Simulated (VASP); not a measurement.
# CmP (P4_2/mmc) in VASP: single point with PBE

Aim: the single point of CmP with PBE.

All numbers are computed with VASP 6.6.1; they aren't measurements. Logs are shortened: lines on timing, memory, paths and dates and some standing lists are left out, and cuts for length are marked.

## (1) The cell of the first run

It takes space group P4_2/mmc (No. 131, tetragonal). The conventional cell has a = 4.816 Å, b = 4.816 Å, c = 5.996 Å, α = 90.00°, β = 90.00°, γ = 90.00°. Cm (site symmetry mmm) has 4 P at 2.84 Å within 3.7 Å. P (site symmetry -4m2) has 4 Cm at 2.84 Å and 2 P at 3.00 Å within 3.7 Å.

## (2) Single point, PBE, collinear spin

Contents of INCAR:

```
  PREC = Accurate
  ENCUT = 520
  EDIFF = 1E-7
  ISMEAR = 0
  SIGMA = 0.05
  LREAL = False
  LASPH = True
  NELM = 150
  ALGO = Fast
  ISIF = 2
  LWAVE = False
  LCHARG = True
  ISPIN = 2
  MAGMOM = 7 7 0 0
  LORBIT = 11
  LMAXMIX = 6
  GGA = PE
  LELF = True
  LVHAR = True
  NBANDS = 35
```

Contents of KPOINTS:

```
Automatic mesh
0
Gamma
  4 4 4
```

Contents of POSCAR:

```
CmP
1.0
    4.8157641923      0.0000000000      0.0000000000
    0.0000000000      4.8157641923      0.0000000000
    0.0000000000      0.0000000000      5.9956377049
Cm P
2 2
Direct
    0.0000000000      0.5000000000      0.0000000000
    0.5000000000      0.0000000000      0.5000000000
    0.0000000000      0.0000000000      0.2500000000
    0.0000000000      0.0000000000      0.7500000000
```

Potentials or basis: VASP PAW PBE potentials, release 64 (Cm, P).

Started as:

```console
> cat potpaw_PBE.64/Cm/POTCAR potpaw_PBE.64/P/POTCAR > POTCAR
> mpirun -np 1 vasp_std > vasp.out
```

OUTCAR:

```text
PREC = Accurate
   ENCUT = 520
   EDIFF = 1E-7
   ISMEAR = 0
   LREAL = False
   LASPH = True
   NELM = 150
   ISIF = 2
   ISPIN = 2
   LORBIT = 11
   GGA = PE

 ion  position               nearest neighbor table
   1  0.000  0.500  0.000-   3 2.84   4 2.84   3 2.84   4 2.84
   2  0.500  0.000  0.500-   3 2.84   4 2.84   3 2.84   4 2.84
   3  0.000  0.000  0.250-   1 2.84   2 2.84   1 2.84   2 2.84
   4  0.000  0.000  0.750-   1 2.84   2 2.84   1 2.84   2 2.84

  LATTYP: Found a simple tetragonal cell.
 ALAT       =     4.8157641923
 C/A-ratio  =     1.2450023434

  Lattice vectors:

 A1 = (   4.8157641923,   0.0000000000,   0.0000000000)
 A2 = (   0.0000000000,   4.8157641923,   0.0000000000)
 A3 = (   0.0000000000,   0.0000000000,   5.9956377049)

Analysis of symmetry for initial positions (statically):
=====================================================================
 Subroutine PRICEL returns:
 Original cell was already a primitive cell.

 Routine SETGRP: Setting up the symmetry group for a
 simple tetragonal supercell.

 Subroutine GETGRP returns: Found 16 space group operations
 (whereof  8 operations were pure point group operations)
 out of a pool of 16 trial point group operations.

The static configuration has the point symmetry D_2h.
 The point group associated with its full space group is D_4h.

Analysis of symmetry for dynamics (positions and initial velocities):
=====================================================================
 Subroutine PRICEL returns:
 Original cell was already a primitive cell.

 Routine SETGRP: Setting up the symmetry group for a
 simple tetragonal supercell.

 Subroutine GETGRP returns: Found 16 space group operations
 (whereof  8 operations were pure point group operations)
 out of a pool of 16 trial point group operations.

The dynamic configuration has the point symmetry D_2h.
 The point group associated with its full space group is D_4h.

Analysis of structural, dynamic, and magnetic symmetry:
=====================================================================
 Subroutine PRICEL returns:
 Original cell was already a primitive cell.

 Routine SETGRP: Setting up the symmetry group for a
 simple tetragonal supercell.

 Subroutine GETGRP returns: Found 16 space group operations
 (whereof  8 operations were pure point group operations)
 out of a pool of 16 trial point group operations.

The overall configuration has the point symmetry D_2h.
 The point group associated with its full space group is D_4h.

 Subroutine INISYM returns: Found 16 space group operations
 (whereof  8 operations are pure point group operations),
 and found     1 'primitive' translations

----------------------------------------------------------------------------------------

                                     Primitive cell

  volume of cell :     139.0483

  direct lattice vectors                    reciprocal lattice vectors
     4.815764192  0.000000000  0.000000000     0.207651363  0.000000000  0.000000000
     0.000000000  4.815764192  0.000000000     0.000000000  0.207651363  0.000000000
     0.000000000  0.000000000  5.995637705     0.000000000  0.000000000  0.166787930

  length of vectors
     4.815764192  4.815764192  5.995637705     0.207651363  0.207651363  0.166787930

  position of ions in fractional coordinates (direct lattice)
     0.000000000  0.500000000  0.000000000
     0.500000000  0.000000000  0.500000000
     0.000000000  0.000000000  0.250000000
     0.000000000  0.000000000  0.750000000

  ion indices of the primitive-cell ions
   primitive index   ion index
                 1           1
                 2           2
                 3           3
                 4           4

----------------------------------------------------------------------------------------

 KPOINTS: Automatic mesh

Automatic generation of k-mesh.
 Grid dimensions read from file:
 generate k-points for:    4    4    4

 Generating k-lattice:

  Cartesian coordinates                     Fractional coordinates (reciprocal lattice)
     0.051912841  0.000000000  0.000000000     0.250000000  0.000000000  0.000000000
     0.000000000  0.051912841  0.000000000     0.000000000  0.250000000  0.000000000
     0.000000000  0.000000000  0.041696982     0.000000000  0.000000000  0.250000000

  Length of vectors
     0.051912841  0.051912841  0.041696982

  Shift w.r.t. Gamma in fractional coordinates (k-lattice)
     0.000000000  0.000000000  0.000000000

 Subroutine IBZKPT returns following result:
 ===========================================

 Found     18 irreducible k-points:

 Following reciprocal coordinates:
            Coordinates               Weight
  0.000000  0.000000  0.000000      1.000000
  0.250000  0.000000  0.000000      4.000000
  0.500000  0.000000  0.000000      2.000000
  0.250000  0.250000  0.000000      4.000000
  0.500000  0.250000  0.000000      4.000000
  0.500000  0.500000  0.000000      1.000000
[... 10 lines left out ...]
  0.500000  0.250000  0.500000      4.000000
  0.500000  0.500000  0.500000      1.000000
   k-points           NKPTS =     18   k-points in BZ     NKDIM =     18   number of bands    NBANDS=     35
   number of dos      NEDOS =    301   number of ions     NIONS =      4
   total plane-waves  NPLWV =  62208
   dimension x,y,z NGX =    36 NGY =   36 NGZ =   48
   dimension x,y,z NGXF=    72 NGYF=   72 NGZF=   96
   ions per type =               2   2
   NGX,Y,Z   is equivalent  to a cutoff of  12.43, 12.43, 13.31 a.u.
   NGXF,Y,Z  is equivalent  to a cutoff of  24.86, 24.86, 26.62 a.u.
 SYSTEM =  unknown system
   PREC   = accura    normal or accurate (medium, high low for compatibility)
   ISTART =      0    job   : 0-new  1-cont  2-samecut
   ICHARG =      2    charge: 1-file 2-atom 10-const
   ISPIN  =      2    spin polarized calculation?
   LNONCOLLINEAR =      F non collinear calculations
   LSORBIT =      F    spin-orbit coupling
   LASPH  =      T    aspherical Exc in radial PAW
   ENCUT  =  520.0 eV  38.22 Ry    6.18 a.u.   8.95  8.95 11.15*2*pi/ulx,y,z
   NELM   =    150;   NELMIN=  2; NELMDL= -5     # of ELM steps
   EDIFF  = 0.1E-06   stopping-criterion for ELM
   LREAL  =      F    real-space projection
   EDIFFG = 0.1E-05   stopping-criterion for IOM
   NSW    =      0    number of steps for IOM
   IBRION =     -1    ionic relax: 0-MD 1-quasi-New 2-CG
   NFREE  =      0    steps in history (QN), initial steepest desc. (CG)
   ISIF   =      2    stress and relaxation
   ISYM   =      2    0-nonsym 1-usesym 2-fastsym
   POTIM  = 0.5000    time-step for ionic-motion
   TEBEG  =    0.0;   TEEND  =   0.0 temperature during run
   PSTRESS=    0.0 pullay stress
   NELECT =      46.0000    total number of electrons
   NUPDOWN=      -1.0000    fix difference up-down
   EMIN   =  10.00;   EMAX   =-10.00  energy-range for DOS
   EFERMI =   0.00;   METHOD = LEGACY
   ISMEAR =     0;   SIGMA  =   0.05  broadening in eV -4-tet -1-fermi 0-gaus
   EFERMI_NEDOS =   21; number of points for ismear=-14 and -15
   IALGO  =     68    algorithm
   IMIX   =      4    mixing-type and parameters
     AMIX     =   0.40;   BMIX     =  1.00
     AMIX_MAG =   1.60;   BMIX_MAG =  1.00
  volume/ion in A,a.u.               =      34.76       234.59
  Fermi-wavevector in a.u.,A,eV,Ry     =   1.132241  2.139625 17.442253  1.281969
  Thomas-Fermi vector in A             =   2.268942
   LORBIT       =     11    0 simple, 1 ext, 2 COOP (PROOUT), +10 PAW based schemes
   GGA     = PE    functional components
   LHFCALC =     F    Hartree Fock is set to
   AEXX    =    0.0000 exact exchange contribution
   IVDW    =     0    specifies the selected vdW correction
   LEPSILON=     F    determine dielectric tensor
   LRPA    =     F    only Hartree local field effects (RPA)
 spin polarized calculation
 RMM-DIIS sequential band-by-band and
 Gauss-broadening in eV      SIGMA  =   0.05
  energy-cutoff  :      520.00
  volume of cell :      139.05
 maximum number of plane-waves:      3776
 NGX is ok and might be reduce to    36
   NGX = 17   NGY = 17   NGZ = 23

 number of electron      45.9999995 magnetization       6.9829217

 number of electron      45.9999995 magnetization      14.5030306

 Free energy of the ion-electron system (eV)
  ---------------------------------------------------
  ext. energy  EPLUGINS =         0.00000000
  ---------------------------------------------------
  free energy    TOTEN  =       -47.87224511 eV

  energy without entropy =      -47.86715865  energy(sigma->0) =      -47.86970188

 E-fermi :   5.0883     XC(G=0):  -8.7196

 val. band max:        5.0801179138   @ k =   0.0000   0.0000   0.5000
 cond. band min:       5.1110943576   @ k =   0.2500   0.0000   0.2500
 fundamental gap:      0.0309764439
 Fermi energy:         5.0882800611

 spin component 1

 k-point     1 :       0.0000    0.0000    0.0000
  band No.  band energies     occupation
      1     -47.2467      1.00000
      2     -47.2448      1.00000
      3     -17.2431      1.00000
      4     -17.2431      1.00000
      5     -17.1233      1.00000
      6     -17.0104      1.00000
[... 673 lines left out ...]
     34       7.1013      0.00000
     35       8.6215      0.00000
 Fermi energy:         5.0882800611

 spin component 2

 k-point     1 :       0.0000    0.0000    0.0000
  band No.  band energies     occupation
      1     -43.5371      1.00000
      2     -43.5343      1.00000
      3     -14.4917      1.00000
      4     -14.4604      1.00000
      5     -14.4604      1.00000
      6     -14.3222      1.00000
[... 673 lines left out ...]
     34       8.2600      0.00000
     35       9.7574      0.00000

------------------------ aborting loop because EDIFF is reached ----------------------------------------

  FORCE on cell =-STRESS in cart. coord.  units (eV):
  Direction    XX          YY          ZZ          XY          YZ          ZX
  --------------------------------------------------------------------------------------
  -------------------------------------------------------------------------------------
  Total       -3.0461695     -3.0461695     -2.5934172      0.0000000      0.0000000      0.0000000
  in kB      -35.0993309    -35.0993309    -29.8825166      0.0000000      0.0000000      0.0000000
  external PRESSURE =     -33.3603928 kB  Pullay stress =       0.0000000 kB

 VOLUME and BASIS-vectors are now :
 -----------------------------------------------------------------------------
  energy-cutoff  :      520.00
  volume of cell :      139.05
      direct lattice vectors                 reciprocal lattice vectors
     4.815764192  0.000000000  0.000000000     0.207651363  0.000000000  0.000000000
     0.000000000  4.815764192  0.000000000     0.000000000  0.207651363  0.000000000
     0.000000000  0.000000000  5.995637705     0.000000000  0.000000000  0.166787930

 POSITION                                       TOTAL-FORCE (eV/Angst)
 -----------------------------------------------------------------------------------
      0.00000      2.40788      0.00000         0.000000      0.000000     -0.000000
      2.40788      0.00000      2.99782         0.000000      0.000000     -0.000000
      0.00000      0.00000      1.49891         0.000000      0.000000      0.000000
      0.00000      0.00000      4.49673        -0.000000     -0.000000      0.000000
 -----------------------------------------------------------------------------------
    total drift:                                0.000000      0.000000      0.000000

  FREE ENERGIE OF THE ION-ELECTRON SYSTEM (eV)
  ---------------------------------------------------
  free  energy   TOTEN  =       -47.8722451062 eV

  energy  without entropy=      -47.8671586482  energy(sigma->0) =      -47.86970188

 total charge

# of ion       s       p       d       f       tot
--------------------------------------------------
    1        2.168   6.256   0.625   7.062  16.111
    2        2.168   6.256   0.625   7.062  16.111
    3        1.058   1.441   0.000   0.000   2.499
    4        1.058   1.441   0.000   0.000   2.499
--------------------------------------------------
tot          6.453  15.394   1.250  14.124  37.220

 magnetization (x)

# of ion       s       p       d       f       tot
--------------------------------------------------
    1        0.032  -0.095   0.196   6.619   6.752
    2        0.032  -0.095   0.196   6.619   6.752
    3       -0.008  -0.050   0.000   0.000  -0.059
    4       -0.008  -0.050   0.000   0.000  -0.059
--------------------------------------------------
tot          0.048  -0.291   0.391  13.238  13.387
```

Run time: 6.5 min. Hardware: 1 thread of Intel Xeon 6975P-C (Granite Rapids), shared host; peak memory 0.38 GiB.

What came out:

- Free energy: -47.8722 eV
- Pressure: -3.3 GPa
- Net moment: 14.50 μB per cell
- Site moments: Cm +6.75; P -0.06 μB
- Valence electrons inside the program's atomic spheres: Cm 16.11; P 2.50

Caveat: the magnetic or orbital state may not be the lowest; the cell stands under tension; spin-orbit coupling is left out, which moves the levels of the heavy elements.
